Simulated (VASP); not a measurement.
# RaSi2 (P6/mmm) in VASP: further runs, part 2 of 2

VASP 6.6.1. The steps go on from the part before.

### 3 Single point, PBE (26.94 Å³/atom)

This run uses another cell than the first one, of 26.94 Å³/atom.

INCAR

```
SYSTEM = RaSi2
PREC = Accurate
ENCUT = 500
EDIFF = 1E-6
ISMEAR = 0
SIGMA = 0.05
LREAL = .False.
LASPH = .True.
NELM = 120
ALGO = Normal
ISIF = 2
LWAVE = .False.
LCHARG = .True.
GGA = PE
LELF = .True.
LVHAR = .True.
NBANDS = 16
GGA_COMPAT = .False.
```

KPOINTS

```
Automatic mesh
0
Gamma
  4 4 4
  0 0 0
```

POSCAR

```
RaSi2
1.0
    4.2296848055      0.0000000000      0.0000000000
   -2.1148424028      3.6630144916      0.0000000000
    0.0000000000      0.0000000000      5.2171524450
Ra Si
1 2
Direct
    0.0000000000      0.0000000000      0.0000000000
    0.3333333333      0.6666666667      0.5000000000
    0.6666666667      0.3333333333      0.5000000000
```

Potentials or basis: VASP PAW PBE potentials, release 64 (Ra_sv, Si).

The run is started by

```bash
$ cat potpaw_PBE.64/Ra_sv/POTCAR potpaw_PBE.64/Si/POTCAR > POTCAR
$ mpirun -np 1 vasp_std > vasp.out
```

OUTCAR:

```text
SYSTEM = RaSi2
   PREC = Accurate
   ENCUT = 500
   EDIFF = 1E-6
   ISMEAR = 0
   LREAL = .False.
   LASPH = .True.
   NELM = 120
   ISIF = 2
   GGA = PE

 ion  position               nearest neighbor table
   1  0.000  0.000  0.000-
   2  0.333  0.667  0.500-   3 2.44   3 2.44   3 2.44
   3  0.667  0.333  0.500-   2 2.44   2 2.44   2 2.44

  LATTYP: Found a hexagonal cell.
 ALAT       =     4.2296848055
 C/A-ratio  =     1.2334612826

[... 406 lines left out ...]

  FORCE on cell =-STRESS in cart. coord.  units (eV):
  Direction    XX          YY          ZZ          XY          YZ          ZX
  --------------------------------------------------------------------------------------
  -------------------------------------------------------------------------------------
  Total        0.0059602      0.0059602      0.0291054     -0.0000000     -0.0000000      0.0000000
  in kB        0.1181391      0.1181391      0.5769044     -0.0000000     -0.0000000      0.0000000
  external PRESSURE =       0.2710609 kB  Pullay stress =       0.0000000 kB

 VOLUME and BASIS-vectors are now :
 -----------------------------------------------------------------------------
  energy-cutoff  :      500.00
  volume of cell :       80.83
      direct lattice vectors                 reciprocal lattice vectors
     4.229684805  0.000000000  0.000000000     0.236424236  0.136499596  0.000000000
    -2.114842403  3.663014492  0.000000000     0.000000000  0.272999193  0.000000000
     0.000000000  0.000000000  5.217152445     0.000000000  0.000000000  0.191675442

 POSITION                                       TOTAL-FORCE (eV/Angst)
 -----------------------------------------------------------------------------------
      0.00000      0.00000      0.00000         0.000000      0.000000      0.000000
     -0.00000      2.44201      2.60858         0.000000      0.000000      0.000000
      2.11484      1.22100      2.60858        -0.000000      0.000000     -0.000000
 -----------------------------------------------------------------------------------
    total drift:                                0.000000     -0.000000      0.000000

  FREE ENERGIE OF THE ION-ELECTRON SYSTEM (eV)
  ---------------------------------------------------
  free  energy   TOTEN  =       -12.9483278016 eV

  energy  without entropy=      -12.9462911270  energy(sigma->0) =      -12.94730946
```

OSZICAR:

```text
N       E                     dE             d eps       ncg     rms          rms(c)
DAV:   1     0.840863959858E+02    0.84086E+02   -0.68199E+03   384   0.931E+02
DAV:   2    -0.454506860711E+01   -0.88631E+02   -0.84699E+02   480   0.174E+02
DAV:   3    -0.129236070766E+02   -0.83785E+01   -0.82616E+01   568   0.555E+01
DAV:   4    -0.131364934861E+02   -0.21289E+00   -0.21274E+00   520   0.107E+01
DAV:   5    -0.131490916784E+02   -0.12598E-01   -0.12598E-01   672   0.200E+00    0.113E+01
DAV:   6    -0.129838516571E+02    0.16524E+00   -0.25388E-01   488   0.213E+00    0.698E+00
DAV:   7    -0.129527293688E+02    0.31122E-01   -0.27896E-01   512   0.232E+00    0.153E+00
DAV:   8    -0.129486689107E+02    0.40605E-02   -0.64549E-02   488   0.121E+00    0.685E-01
DAV:   9    -0.129489161307E+02   -0.24722E-03   -0.52987E-03   504   0.360E-01    0.211E-01
DAV:  10    -0.129483153229E+02    0.60081E-03   -0.22916E-03   512   0.211E-01    0.593E-02
DAV:  11    -0.129483279965E+02   -0.12674E-04   -0.15014E-04   504   0.735E-02    0.541E-02
DAV:  12    -0.129483278016E+02    0.19495E-06   -0.50764E-06   600   0.136E-02
   1 F= -.12948328E+02 E0= -.12947309E+02  d E =-.203667E-02
```

stdout:

```text
POSCAR found type information on POSCAR RaSi
 POSCAR found :  2 types and       3 ions
 scaLAPACK will be used
 LDA part: xc-table for (Slater+PW92), standard interpolation
 POSCAR, INCAR and KPOINTS ok, starting setup
 FFT: planning ... GRIDC
 FFT: planning ... GRID_SOFT
 FFT: planning ... GRID
 WAVECAR not read
 entering main loop
```

Run time: 35 s. Hardware: 1 thread of Intel Xeon 8259CL, shared host; peak memory 0.2 GiB.

What came out:

```
Free energy            : -12.9483 eV
Pressure               : 0.0 GPa
Band gap on the k mesh : zero (bands 9 and 10 overlap by 0.77 eV)
```

Levels at points of the mesh, in eV from the Fermi level:
| k point | band 7 | band 8 | band 9 | band 10 | band 11 | band 12 |
| --- | --- | --- | --- | --- | --- | --- |
| (0.00, 0.00, 0.00) | -1.89 | -1.65 | -0.87 | -0.45 | 2.05 | 2.05 |
| (0.50, 0.00, 0.00) | -2.68 | -2.20 | -0.90 | 0.57 | 1.90 | 3.22 |
| (0.00, 0.00, 0.50) | -1.74 | -1.74 | -0.62 | 1.16 | 1.16 | 2.23 |
| (0.50, 0.00, 0.50) | -3.09 | -1.56 | -0.71 | 0.38 | 3.51 | 4.16 |

Caveat: the k points lie up to 0.43 Å⁻¹ apart, too coarse for converged energies and pressures of a metal; spin-orbit coupling is left out, which moves the levels of the heavy elements.

### 4 Single point, PBE (29.15 Å³/atom)

This run uses another cell than the first one, of 29.15 Å³/atom.

INCAR

```
ALGO = Normal ; EDIFF = 1E-6
ENCUT = 500 ; GGA = PE
GGA_COMPAT = F ; ISIF = 2
ISMEAR = 0 ; LASPH = T
LCHARG = F ; LREAL = F
LWAVE = F ; NBANDS = 16
NELM = 120 ; PREC = Accurate
SIGMA = 0.05
```

KPOINTS

```
k-points
0
Gamma
  4 4 4
```

POSCAR

```
RaSi2
1.0
    4.3471353620      0.0000000000      0.0000000000
   -2.1735676810      3.7647296572      0.0000000000
    0.0000000000      0.0000000000      5.3437868057
Ra Si
1 2
Direct
    0.0000000000      0.0000000000      0.0000000000
    0.3333333333      0.6666666667      0.5000000000
    0.6666666667      0.3333333333      0.5000000000
```

The run is started by

```bash
$ cat potpaw_PBE.64/Ra_sv/POTCAR potpaw_PBE.64/Si/POTCAR > POTCAR
$ mpirun -np 1 vasp_std > vasp.out
```

Wall time 35 s (1 thread of Intel Xeon 8259CL, shared host); peak memory 0.2 GiB.

It converged, with:

```yaml
Free_energy: -12.8759 eV
Pressure: -3.2 GPa
Band_gap_on_the_k_mesh: zero (bands 9 and 10 overlap by 0.68 eV)
```

Stress tensor (GPa, compression positive):
```
-3.32  0.00  0.00
 0.00 -3.32  0.00
 0.00  0.00 -3.08
```

Levels at points of the mesh, in eV from the Fermi level:
```tsv
k point	band 7	band 8	band 9	band 10	band 11	band 12
(0.00, 0.00, 0.00)	-1.80	-1.69	-1.34	-0.44	2.02	2.02
(0.50, 0.00, 0.00)	-2.56	-2.01	-0.84	0.54	1.70	3.18
(0.00, 0.00, 0.50)	-1.66	-1.66	-1.16	1.19	1.19	2.17
(0.50, 0.00, 0.50)	-2.91	-1.45	-0.82	0.27	3.41	3.99
```

Caveat: the k points lie up to 0.42 Å⁻¹ apart, too coarse for converged energies and pressures of a metal; spin-orbit coupling is left out, which moves the levels of the heavy elements.

### 5 Single point, PBE (30.69 Å³/atom)

This run uses another cell than the first one, of 30.69 Å³/atom.

INCAR

```
SYSTEM = RaSi2
ALGO     = Normal         ! electronic algorithm
EDIFF    = 1E-6           ! SCF threshold, eV
ENCUT    = 500            ! plane-wave cutoff, eV
GGA      = PE             ! functional
GGA_COMPAT= .FALSE.      
ISIF     = 2              ! what is computed and relaxed
ISMEAR   = 0              ! smearing method
LASPH    = .TRUE.         ! aspherical terms in the spheres
LCHARG   = .TRUE.         ! write CHGCAR
LELF     = .TRUE.         ! ELF
LREAL    = .FALSE.        ! projectors in reciprocal space
LVHAR    = .TRUE.       
LWAVE    = .FALSE.        ! write WAVECAR
NBANDS   = 16             ! bands
NELM     = 120            ! most SCF steps
PREC     = Accurate       ! precision mode
SIGMA    = 0.05           ! smearing width, eV
```

KPOINTS

```
k-points
0
G
  4 4 4
  0 0 0
```

POSCAR

```
RaSi2
1.0
    4.4221007036      0.0000000000      0.0000000000
   -2.2110503518      3.8296515474      0.0000000000
    0.0000000000      0.0000000000      5.4359391705
Ra Si
1 2
Direct
    0.0000000000      0.0000000000      0.0000000000
    0.3333333333      0.6666666667      0.5000000000
    0.6666666667      0.3333333333      0.5000000000
```

Potentials or basis: VASP PAW PBE potentials, release 64 (Ra_sv, Si).

The run is started by

```bash
$ cat potpaw_PBE.64/Ra_sv/POTCAR potpaw_PBE.64/Si/POTCAR > POTCAR
$ mpirun -np 1 vasp_std > vasp.out
```

OUTCAR:

```text
SYSTEM = RaSi2
   EDIFF = 1E-6
   ENCUT = 500
   GGA = PE
   ISIF = 2
   ISMEAR = 0
   LASPH = .TRUE.
   LREAL = .FALSE.
   NELM = 120
   PREC = Accurate

 ion  position               nearest neighbor table
   1  0.000  0.000  0.000-
   2  0.333  0.667  0.500-   3 2.55   3 2.55   3 2.55
   3  0.667  0.333  0.500-   2 2.55   2 2.55   2 2.55

  LATTYP: Found a hexagonal cell.
 ALAT       =     4.4221007036
 C/A-ratio  =     1.2292662549

  Lattice vectors:

 A1 = (   4.4221007036,   0.0000000000,   0.0000000000)
 A2 = (  -2.2110503518,   3.8296515474,   0.0000000000)
 A3 = (   0.0000000000,   0.0000000000,   5.4359391705)

Analysis of symmetry for initial positions (statically):
=====================================================================
 Subroutine PRICEL returns:
 Original cell was already a primitive cell.

 Routine SETGRP: Setting up the symmetry group for a
 hexagonal supercell.

 Subroutine GETGRP returns: Found 24 space group operations
 (whereof 24 operations were pure point group operations)
 out of a pool of 24 trial point group operations.

The static configuration has the point symmetry D_6h.

Analysis of symmetry for dynamics (positions and initial velocities):
=====================================================================
 Subroutine PRICEL returns:
 Original cell was already a primitive cell.

 Routine SETGRP: Setting up the symmetry group for a
 hexagonal supercell.

 Subroutine GETGRP returns: Found 24 space group operations
 (whereof 24 operations were pure point group operations)
 out of a pool of 24 trial point group operations.

The dynamic configuration has the point symmetry D_6h.

 Subroutine INISYM returns: Found 24 space group operations
 (whereof 24 operations are pure point group operations),
 and found     1 'primitive' translations

----------------------------------------------------------------------------------------

                                     Primitive cell

  volume of cell :      92.0582

  direct lattice vectors                    reciprocal lattice vectors
     4.422100704  0.000000000  0.000000000     0.226136867  0.130560181  0.000000000
    -2.211050352  3.829651547  0.000000000     0.000000000  0.261120362  0.000000000
     0.000000000  0.000000000  5.435939171     0.000000000  0.000000000  0.183960852

  length of vectors
     4.422100704  4.422100704  5.435939171     0.261120362  0.261120362  0.183960852

  position of ions in fractional coordinates (direct lattice)
     0.000000000  0.000000000  0.000000000
     0.333333333  0.666666667  0.500000000
     0.666666667  0.333333333  0.500000000

  ion indices of the primitive-cell ions
   primitive index   ion index
                 1           1
                 2           2
                 3           3

----------------------------------------------------------------------------------------

 KPOINTS: k-points

Automatic generation of k-mesh.
 Grid dimensions read from file:
 generate k-points for:    4    4    4

 Generating k-lattice:

  Cartesian coordinates                     Fractional coordinates (reciprocal lattice)
     0.056534217  0.032640045  0.000000000     0.250000000  0.000000000  0.000000000
     0.000000000  0.065280091  0.000000000     0.000000000  0.250000000  0.000000000
     0.000000000  0.000000000  0.045990213     0.000000000  0.000000000  0.250000000

  Length of vectors
     0.065280091  0.065280091  0.045990213

  Shift w.r.t. Gamma in fractional coordinates (k-lattice)
     0.000000000  0.000000000  0.000000000

 Subroutine IBZKPT returns following result:
 ===========================================

 Found     12 irreducible k-points:

 Following reciprocal coordinates:
            Coordinates               Weight
  0.000000  0.000000  0.000000      1.000000
  0.250000  0.000000  0.000000      6.000000
  0.500000  0.000000  0.000000      3.000000
  0.250000  0.250000  0.000000      6.000000
  0.000000  0.000000  0.250000      2.000000
  0.250000  0.000000  0.250000     12.000000
  0.500000  0.000000  0.250000      6.000000
  0.250000  0.250000  0.250000     12.000000
  0.000000  0.000000  0.500000      1.000000
  0.250000  0.000000  0.500000      6.000000
  0.500000  0.000000  0.500000      3.000000
  0.250000  0.250000  0.500000      6.000000
   k-points           NKPTS =     12   k-points in BZ     NKDIM =     12   number of bands    NBANDS=     16
   number of dos      NEDOS =    301   number of ions     NIONS =      3
   total plane-waves  NPLWV =  40960
   dimension x,y,z NGX =    32 NGY =   32 NGZ =   40
   dimension x,y,z NGXF=    64 NGYF=   64 NGZF=   80
   ions per type =               1   2
   NGX,Y,Z   is equivalent  to a cutoff of  12.03, 12.03, 12.23 a.u.
   NGXF,Y,Z  is equivalent  to a cutoff of  24.06, 24.06, 24.47 a.u.
 SYSTEM =  RaSi2
   PREC   = accura    normal or accurate (medium, high low for compatibility)
   ISTART =      0    job   : 0-new  1-cont  2-samecut
   ICHARG =      2    charge: 1-file 2-atom 10-const
   ISPIN  =      1    spin polarized calculation?
   LNONCOLLINEAR =      F non collinear calculations
   LSORBIT =      F    spin-orbit coupling
   LASPH  =      T    aspherical Exc in radial PAW
   ENCUT  =  500.0 eV  36.75 Ry    6.06 a.u.   8.06  8.06  9.91*2*pi/ulx,y,z
   NELM   =    120;   NELMIN=  2; NELMDL= -5     # of ELM steps
   EDIFF  = 0.1E-05   stopping-criterion for ELM
   LREAL  =      F    real-space projection
   EDIFFG = 0.1E-04   stopping-criterion for IOM
   NSW    =      0    number of steps for IOM
   IBRION =     -1    ionic relax: 0-MD 1-quasi-New 2-CG
   NFREE  =      0    steps in history (QN), initial steepest desc. (CG)
   ISIF   =      2    stress and relaxation
   ISYM   =      2    0-nonsym 1-usesym 2-fastsym
   POTIM  = 0.5000    time-step for ionic-motion
   TEBEG  =    0.0;   TEEND  =   0.0 temperature during run
   PSTRESS=    0.0 pullay stress
   NELECT =      18.0000    total number of electrons
   NUPDOWN=      -1.0000    fix difference up-down
   EMIN   =  10.00;   EMAX   =-10.00  energy-range for DOS
[... 5 lines left out ...]
     AMIX     =   0.40;   BMIX     =  1.00
     AMIX_MAG =   1.60;   BMIX_MAG =  1.00
  volume/ion in A,a.u.               =      30.69       207.08
  Fermi-wavevector in a.u.,A,eV,Ry     =   0.950192  1.795603 12.284230  0.902865
  Thomas-Fermi vector in A             =   2.078546
   LORBIT       =      0    0 simple, 1 ext, 2 COOP (PROOUT), +10 PAW based schemes
   GGA     = PE    functional components
   LHFCALC =     F    Hartree Fock is set to
   AEXX    =    0.0000 exact exchange contribution
   IVDW    =     0    specifies the selected vdW correction
   LEPSILON=     F    determine dielectric tensor
   LRPA    =     F    only Hartree local field effects (RPA)
 non-spin polarized calculation
 Gauss-broadening in eV      SIGMA  =   0.05
  energy-cutoff  :      500.00
  volume of cell :       92.06
 maximum number of plane-waves:      2360
   NGX = 17   NGY = 17   NGZ = 19

 number of electron      18.0000001 magnetization

 Free energy of the ion-electron system (eV)
  ---------------------------------------------------
  ext. energy  EPLUGINS =         0.00000000
  ---------------------------------------------------
  free energy    TOTEN  =       -12.75998191 eV

  energy without entropy =      -12.75794831  energy(sigma->0) =      -12.75896511

 E-fermi :   4.5721     XC(G=0):  -9.0516

 val. band max:        4.5232155626   @ k =   0.2500   0.0000   0.2500
 cond. band min:       4.7482089852   @ k =   0.2500   0.0000   0.5000
 fundamental gap:      0.2249934226
 Fermi energy:         4.5721175362

 k-point     1 :       0.0000    0.0000    0.0000
  band No.  band energies     occupation
      1     -25.2185      2.00000
      2      -7.0686      2.00000
      3      -6.7397      2.00000
      4      -6.7397      2.00000
      5      -5.2641      2.00000
      6       2.8533      2.00000
[... 8 lines left out ...]
     15       8.5024      0.00000
     16       8.7527      0.00000
[... 191 lines left out ...]
 k-point    12 :       0.2500    0.2500    0.5000
  band No.  band energies     occupation
      1     -25.1866      2.00000
      2      -7.3024      2.00000
      3      -7.0650      2.00000
      4      -7.0331      2.00000
      5      -3.6167      2.00000
      6      -1.9256      2.00000
[... 8 lines left out ...]
     15       9.4087      0.00000
     16       9.6473      0.00000

------------------------ aborting loop because EDIFF is reached ----------------------------------------

  FORCE on cell =-STRESS in cart. coord.  units (eV):
  Direction    XX          YY          ZZ          XY          YZ          ZX
  --------------------------------------------------------------------------------------
  -------------------------------------------------------------------------------------
  Total       -2.7504749     -2.7504749     -2.6942355      0.0000000      0.0000000      0.0000000
  in kB      -47.8691589    -47.8691589    -46.8903704      0.0000000      0.0000000      0.0000000
  external PRESSURE =     -47.5428960 kB  Pullay stress =       0.0000000 kB

 VOLUME and BASIS-vectors are now :
 -----------------------------------------------------------------------------
  energy-cutoff  :      500.00
  volume of cell :       92.06
      direct lattice vectors                 reciprocal lattice vectors
     4.422100704  0.000000000  0.000000000     0.226136867  0.130560181  0.000000000
    -2.211050352  3.829651547  0.000000000     0.000000000  0.261120362  0.000000000
     0.000000000  0.000000000  5.435939171     0.000000000  0.000000000  0.183960852

 POSITION                                       TOTAL-FORCE (eV/Angst)
 -----------------------------------------------------------------------------------
      0.00000      0.00000      0.00000        -0.000000      0.000000      0.000000
     -0.00000      2.55310      2.71797         0.000000      0.000000      0.000000
      2.21105      1.27655      2.71797        -0.000000      0.000000      0.000000
 -----------------------------------------------------------------------------------
    total drift:                                0.000000     -0.000000      0.000000

  FREE ENERGIE OF THE ION-ELECTRON SYSTEM (eV)
  ---------------------------------------------------
  free  energy   TOTEN  =       -12.7599819109 eV

  energy  without entropy=      -12.7579483138  energy(sigma->0) =      -12.75896511
```

Wall time 35 s (1 thread of Intel Xeon 8259CL, shared host); peak memory 0.2 GiB.

Results:

```yaml
Free_energy: -12.7600 eV
Pressure: -4.8 GPa
Band_gap_on_the_k_mesh: zero (bands 9 and 10 overlap by 0.61 eV)
```

Caveat: the k points lie up to 0.41 Å⁻¹ apart, too coarse for converged energies and pressures of a metal; spin-orbit coupling is left out, which moves the levels of the heavy elements.

### 6 Overview

| cell | gap on the mesh (eV) | pressure (GPa) |
| --- | --- | --- |
| a = 4.273, b = 4.273, c = 5.253 Å, angles 90.0, 90.0, 120.0°, 3 atoms | none | -1.3 |
| a = 4.230, b = 4.230, c = 5.217 Å, angles 90.0, 90.0, 120.0°, 3 atoms | none | 0.0 |
| a = 4.347, b = 4.347, c = 5.344 Å, angles 90.0, 90.0, 120.0°, 3 atoms | none | -3.2 |
| a = 4.422, b = 4.422, c = 5.436 Å, angles 90.0, 90.0, 120.0°, 3 atoms | none | -4.8 |

Alike in all rows: task single point; level PBE; potentials or basis VASP PAW PBE potentials, release 64 (Ra_sv, Si); no spin polarisation; k mesh 4 × 4 × 4; cutoff (eV) 500; smearing gaussian 0.05 eV.

Caveats: all runs use coarse meshes; spin-orbit coupling is left out, which moves the levels of the heavy elements.

Absolute energies hang on the potentials; compare differences alone.

The gap in the log of VASP goes by the Fermi energy; the results here count the filled bands.